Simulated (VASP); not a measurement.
# Sn2GeO3 (Pm) in VASP: single point with PBE

Aim: the single point of Sn2GeO3 with PBE.

All numbers are computed with VASP 6.6.1; they aren't measurements. Logs are shortened: lines on timing, memory, paths and dates and some standing lists are left out, and cuts for length are marked.

## Step 1: The cell of the first run

The structure is monoclinic, space group Pm (No. 6). Conventional cell: a = 4.120 Å, b = 3.540 Å, c = 14.882 Å, α = 90.00°, β = 90.07°, γ = 90.00°. Sn (site symmetry m) has 4 O at 2.19 to 2.41 Å within 2.9 Å. Sn (site symmetry m) has 4 O at 2.18 to 2.41 Å within 2.9 Å. Within 2.9 Å of Sn (site symmetry m) lie 4 O at 2.21 to 2.31 Å. Sn (site symmetry m) has 4 O at 2.20 to 2.30 Å within 2.9 Å. Within 2.6 Å of Ge (site symmetry m) lie 4 O at 1.93 to 2.57 Å. Ge (site symmetry m) has 4 O at 1.93 to 2.57 Å within 2.6 Å. Within 2.8 Å of O (site symmetry m) lie 2 Ge at 1.93 to 2.57 Å and 2 Sn at 2.19 Å and 4 O at 2.65 to 2.79 Å. O (site symmetry m) has 2 Ge at 1.93 to 2.57 Å and 2 Sn at 2.18 Å and 4 O at 2.65 to 2.79 Å within 2.8 Å.

## Step 2: Single point, PBE

INCAR

```
SYSTEM = Sn2GeO3
  PREC = Accurate
  ENCUT = 520
  EDIFF = 1E-6
  ISMEAR = 0
  SIGMA = 0.1
  LREAL = .False.
  LASPH = .True.
  NELM = 100
  ALGO = Normal
  ISIF = 2
  LWAVE = .False.
  LCHARG = .True.
  GGA = PE
  LELF = .True.
  LVHAR = .True.
  NBANDS = 72
```

KPOINTS

```
Automatic mesh
0
Gamma
  4 6 2
  0 0 0
```

POSCAR

```
Sn2GeO3
1.0
    4.1200844147      0.0000000000      0.0000000000
    0.0000000000      3.5400479306      0.0000000000
   -0.0169462877      0.0000000000     14.8818758250
Sn Ge O
4 2 6
Direct
    0.9780303008      0.5000000000      0.0776440092
    0.0089909586      0.5000000000      0.4028138953
    0.0138366041      0.5000000000      0.7501293039
    0.5124978841      0.0000000000      0.5932076965
    0.5486852680      0.0000000000      0.2571975774
    0.4380322652      0.0000000000      0.9318735041
    0.0228266708      0.0000000000      0.9924247362
    0.9643540417      0.0000000000      0.3176184482
    0.0126721125      0.0000000000      0.6614683677
    0.5009162735      0.5000000000      0.0046193481
    0.4867063848      0.5000000000      0.3300986864
    0.5124512362      0.5000000000      0.6809044273
```

Potentials or basis: VASP PAW PBE potentials, release 64 (Sn_d, Ge_d, O).

Run with:

```console
cat potpaw_PBE.64/Sn_d/POTCAR potpaw_PBE.64/Ge_d/POTCAR potpaw_PBE.64/O/POTCAR > POTCAR
mpirun -np 1 vasp_std > vasp.out
```

OUTCAR:

```text
SYSTEM = Sn2GeO3
   PREC = Accurate
   ENCUT = 520
   EDIFF = 1E-6
   ISMEAR = 0
   LREAL = .False.
   LASPH = .True.
   NELM = 100
   ISIF = 2
   GGA = PE

 ion  position               nearest neighbor table
   1  0.978  0.500  0.078-   7 2.19   7 2.19  10 2.25  10 2.41
   2  0.009  0.500  0.403-   8 2.18   8 2.18  11 2.25  11 2.41
   3  0.014  0.500  0.750-   9 2.21   9 2.21  12 2.30  12 2.31   4 3.58   4 3.58   4 3.58   4 3.58

   4  0.512  0.000  0.593-  12 2.20  12 2.20   9 2.30   9 2.30   3 3.58   3 3.58   3 3.58   3 3.58

   5  0.549  0.000  0.257-   8 1.93  11 2.09  11 2.09
   6  0.438  0.000  0.932-   7 1.93  10 2.09  10 2.09
   7  0.023  0.000  0.992-   6 1.93   1 2.19   1 2.19
   8  0.964  0.000  0.318-   5 1.93   2 2.18   2 2.18
   9  0.013  0.000  0.661-   3 2.21   3 2.21   4 2.30   4 2.30
  10  0.501  0.500  0.005-   6 2.09   6 2.09   1 2.25   1 2.41
  11  0.487  0.500  0.330-   5 2.09   5 2.09   2 2.25   2 2.41
  12  0.512  0.500  0.681-   4 2.20   4 2.20   3 2.30   3 2.31

  LATTYP: Found a simple monoclinic cell.
 ALAT       =     4.1200844147
 B/A-ratio  =     0.8592173301
 C/A-ratio  =     3.6120341177
 COS(beta)  =    -0.0011387191

  Lattice vectors:

 A1 = (   4.1200844147,   0.0000000000,   0.0000000000)
 A2 = (   0.0000000000,   3.5400479306,   0.0000000000)
 A3 = (  -0.0169462877,   0.0000000000,  14.8818758250)

Analysis of symmetry for initial positions (statically):
=====================================================================
 Subroutine PRICEL returns:
 Original cell was already a primitive cell.

 Routine SETGRP: Setting up the symmetry group for a
 simple monoclinic supercell.

 Subroutine GETGRP returns: Found  2 space group operations
 (whereof  2 operations were pure point group operations)
 out of a pool of  4 trial point group operations.

The static configuration has the point symmetry C_1h.

Analysis of symmetry for dynamics (positions and initial velocities):
=====================================================================
 Subroutine PRICEL returns:
 Original cell was already a primitive cell.

 Routine SETGRP: Setting up the symmetry group for a
 simple monoclinic supercell.

 Subroutine GETGRP returns: Found  2 space group operations
 (whereof  2 operations were pure point group operations)
 out of a pool of  4 trial point group operations.

The dynamic configuration has the point symmetry C_1h.

 Subroutine INISYM returns: Found  2 space group operations
 (whereof  2 operations are pure point group operations),
 and found     1 'primitive' translations

----------------------------------------------------------------------------------------

                                     Primitive cell

  volume of cell :     217.0566

  direct lattice vectors                    reciprocal lattice vectors
     4.120084415  0.000000000  0.000000000     0.242713474  0.000000000  0.000276383
     0.000000000  3.540047931  0.000000000     0.000000000  0.282482051  0.000000000
    -0.016946288  0.000000000 14.881875825     0.000000000  0.000000000  0.067195830

  length of vectors
     4.120084415  3.540047931 14.881885474     0.242713631  0.282482051  0.067195830

  position of ions in fractional coordinates (direct lattice)
     0.978030301  0.500000000  0.077644009
     0.008990959  0.500000000  0.402813895
     0.013836604  0.500000000  0.750129304
     0.512497884  0.000000000  0.593207697
     0.548685268  0.000000000  0.257197577
     0.438032265  0.000000000  0.931873504
     0.022826671  0.000000000  0.992424736
     0.964354042  0.000000000  0.317618448
     0.012672112  0.000000000  0.661468368
     0.500916274  0.500000000  0.004619348
     0.486706385  0.500000000  0.330098686
     0.512451236  0.500000000  0.680904427

  ion indices of the primitive-cell ions
   primitive index   ion index
                 1           1
                 2           2
                 3           3
                 4           4
                 5           5
                 6           6
                 7           7
                 8           8
                 9           9
                10          10
                11          11
                12          12

----------------------------------------------------------------------------------------

 KPOINTS: Automatic mesh

Automatic generation of k-mesh.
 Grid dimensions read from file:
 generate k-points for:    4    6    2

 Generating k-lattice:

  Cartesian coordinates                     Fractional coordinates (reciprocal lattice)
     0.060678368  0.000000000  0.000069096     0.250000000  0.000000000  0.000000000
     0.000000000  0.047080342  0.000000000     0.000000000  0.166666667  0.000000000
     0.000000000  0.000000000  0.033597915     0.000000000  0.000000000  0.500000000

  Length of vectors
     0.060678408  0.047080342  0.033597915

  Shift w.r.t. Gamma in fractional coordinates (k-lattice)
     0.000000000  0.000000000  0.000000000

 Subroutine IBZKPT returns following result:
 ===========================================

 Found     24 irreducible k-points:

 Following reciprocal coordinates:
            Coordinates               Weight
  0.000000  0.000000  0.000000      1.000000
  0.250000  0.000000  0.000000      2.000000
  0.500000  0.000000  0.000000      1.000000
  0.000000  0.166667  0.000000      2.000000
  0.250000  0.166667  0.000000      4.000000
  0.500000  0.166667  0.000000      2.000000
[... 16 lines left out ...]
  0.250000  0.500000  0.500000      2.000000
  0.500000  0.500000  0.500000      1.000000
   k-points           NKPTS =     24   k-points in BZ     NKDIM =     24   number of bands    NBANDS=     72
   number of dos      NEDOS =    301   number of ions     NIONS =     12
   total plane-waves  NPLWV = 100352
   dimension x,y,z NGX =    32 NGY =   28 NGZ =  112
   dimension x,y,z NGXF=    64 NGYF=   56 NGZF=  224
   ions per type =               4   2   6
   NGX,Y,Z   is equivalent  to a cutoff of  12.91, 13.15, 12.51 a.u.
   NGXF,Y,Z  is equivalent  to a cutoff of  25.82, 26.30, 25.02 a.u.
 SYSTEM =  Sn2GeO3
   PREC   = accura    normal or accurate (medium, high low for compatibility)
   ISTART =      0    job   : 0-new  1-cont  2-samecut
   ICHARG =      2    charge: 1-file 2-atom 10-const
   ISPIN  =      1    spin polarized calculation?
   LNONCOLLINEAR =      F non collinear calculations
   LSORBIT =      F    spin-orbit coupling
   LASPH  =      T    aspherical Exc in radial PAW
   ENCUT  =  520.0 eV  38.22 Ry    6.18 a.u.   7.66  6.58 27.67*2*pi/ulx,y,z
   NELM   =    100;   NELMIN=  2; NELMDL= -5     # of ELM steps
   EDIFF  = 0.1E-05   stopping-criterion for ELM
   LREAL  =      F    real-space projection
   EDIFFG = 0.1E-04   stopping-criterion for IOM
   NSW    =      0    number of steps for IOM
   IBRION =     -1    ionic relax: 0-MD 1-quasi-New 2-CG
   NFREE  =      0    steps in history (QN), initial steepest desc. (CG)
   ISIF   =      2    stress and relaxation
   ISYM   =      2    0-nonsym 1-usesym 2-fastsym
   POTIM  = 0.5000    time-step for ionic-motion
   TEBEG  =    0.0;   TEEND  =   0.0 temperature during run
   PSTRESS=    0.0 pullay stress
   NELECT =     120.0000    total number of electrons
   NUPDOWN=      -1.0000    fix difference up-down
   EMIN   =  10.00;   EMAX   =-10.00  energy-range for DOS
   EFERMI =   0.00;   METHOD = LEGACY
   ISMEAR =     0;   SIGMA  =   0.10  broadening in eV -4-tet -1-fermi 0-gaus
   EFERMI_NEDOS =   21; number of points for ismear=-14 and -15
   IALGO  =     38    algorithm
   IMIX   =      4    mixing-type and parameters
     AMIX     =   0.40;   BMIX     =  1.00
     AMIX_MAG =   1.60;   BMIX_MAG =  1.00
  volume/ion in A,a.u.               =      18.09       122.06
  Fermi-wavevector in a.u.,A,eV,Ry     =   1.343624  2.539080 24.562927  1.805324
  Thomas-Fermi vector in A             =   2.471683
   LORBIT       =      0    0 simple, 1 ext, 2 COOP (PROOUT), +10 PAW based schemes
   GGA     = PE    functional components
   LHFCALC =     F    Hartree Fock is set to
   AEXX    =    0.0000 exact exchange contribution
   IVDW    =     0    specifies the selected vdW correction
   LEPSILON=     F    determine dielectric tensor
   LRPA    =     F    only Hartree local field effects (RPA)
 non-spin polarized calculation
 Gauss-broadening in eV      SIGMA  =   0.10
  energy-cutoff  :      520.00
  volume of cell :      217.06
 maximum number of plane-waves:      5884
 NGX is ok and might be reduce to    32

 number of electron     120.0000024 magnetization

 Free energy of the ion-electron system (eV)
  ---------------------------------------------------
  ext. energy  EPLUGINS =         0.00000000
  ---------------------------------------------------
  free energy    TOTEN  =       -68.54344967 eV

  energy without entropy =      -68.54344967  energy(sigma->0) =      -68.54344967

 E-fermi :   5.6848     XC(G=0):  -9.8263

 val. band max:        5.2396109762   @ k =   0.0000   0.1667   0.0000
 cond. band min:       6.1211595173   @ k =   0.5000   0.5000   0.0000
 fundamental gap:      0.8815485411
 Fermi energy:         5.6847561626

 k-point     1 :       0.0000    0.0000    0.0000
  band No.  band energies     occupation
      1     -19.3573      2.00000
      2     -19.3162      2.00000
      3     -19.3057      2.00000
      4     -19.3021      2.00000
      5     -19.2646      2.00000
      6     -19.2504      2.00000
[... 64 lines left out ...]
     71      10.2320      0.00000
     72      10.4358      0.00000
[... 1723 lines left out ...]
     71      10.4644      0.00000
     72      10.7441      0.00000

------------------------ aborting loop because EDIFF is reached ----------------------------------------

  FORCE on cell =-STRESS in cart. coord.  units (eV):
  Direction    XX          YY          ZZ          XY          YZ          ZX
  --------------------------------------------------------------------------------------
  -------------------------------------------------------------------------------------
  Total        0.3341278      0.1958885      0.2614327      0.0000000      0.0000000      0.0061646
  in kB        2.4663249      1.4459275      1.9297343      0.0000000      0.0000000      0.0455036
  external PRESSURE =       1.9473289 kB  Pullay stress =       0.0000000 kB

 VOLUME and BASIS-vectors are now :
 -----------------------------------------------------------------------------
  energy-cutoff  :      520.00
  volume of cell :      217.06
      direct lattice vectors                 reciprocal lattice vectors
     4.120084415  0.000000000  0.000000000     0.242713474  0.000000000  0.000276383
     0.000000000  3.540047931  0.000000000     0.000000000  0.282482051  0.000000000
    -0.016946288  0.000000000 14.881875825     0.000000000  0.000000000  0.067195830

 POSITION                                       TOTAL-FORCE (eV/Angst)
 -----------------------------------------------------------------------------------
      4.02825      1.77002      1.15549        -0.003752      0.000000      0.071831
      0.03022      1.77002      5.99463         0.001084      0.000000      0.077598
      0.04430      1.77002     11.16333        -0.000151      0.000000      0.080084
      2.10148      0.00000      8.82804        -0.000276      0.000000     -0.090999
      2.25627      0.00000      3.82758        -0.025562      0.000000     -0.064228
      1.78894      0.00000     13.86803         0.024715      0.000000     -0.069952
      0.07723      0.00000     14.76914        -0.019238      0.000000     -0.013048
      3.96784      0.00000      4.72676         0.020470      0.000000     -0.013896
      0.04100      0.00000      9.84389        -0.000938      0.000000     -0.011117
      2.06374      1.77002      0.06874        -0.005726      0.000000      0.010312
      1.99968      1.77002      4.91249         0.006390      0.000000      0.006102
      2.09980      1.77002     10.13314         0.002985      0.000000      0.017313
 -----------------------------------------------------------------------------------
    total drift:                               -0.000555      0.000000     -0.000963

  FREE ENERGIE OF THE ION-ELECTRON SYSTEM (eV)
  ---------------------------------------------------
  free  energy   TOTEN  =       -68.5434496730 eV

  energy  without entropy=      -68.5434496730  energy(sigma->0) =      -68.54344967
```

Wall time 10 min (1 thread of Intel Xeon (Emerald Rapids), shared host); peak memory 0.47 GiB.

What came out:

| Item | Value |
| --- | --- |
| Free energy | -68.5434 eV |
| Pressure | 0.2 GPa |
| Largest force | 0.091 eV/Å |
| Band gap on the k mesh | 0.88 eV (least direct gap 1.68 eV) |

Forces on the atoms (eV/Å):
```
Sn  -0.004  0.000  0.072
Sn   0.001  0.000  0.078
Sn   0.000  0.000  0.080
Sn   0.000  0.000 -0.091
Ge  -0.026  0.000 -0.064
Ge   0.025  0.000 -0.070
O   -0.019  0.000 -0.013
O    0.020  0.000 -0.014
O   -0.001  0.000 -0.011
O   -0.006  0.000  0.010
O    0.006  0.000  0.006
O    0.003  0.000  0.017
```

Stress tensor (GPa, compression positive):
```
0.25 0.00 0.00
0.00 0.14 0.00
0.00 0.00 0.19
```

Caveat: spin-orbit coupling is left out, which moves the levels of the heavy elements. A k mesh can miss the band edges.
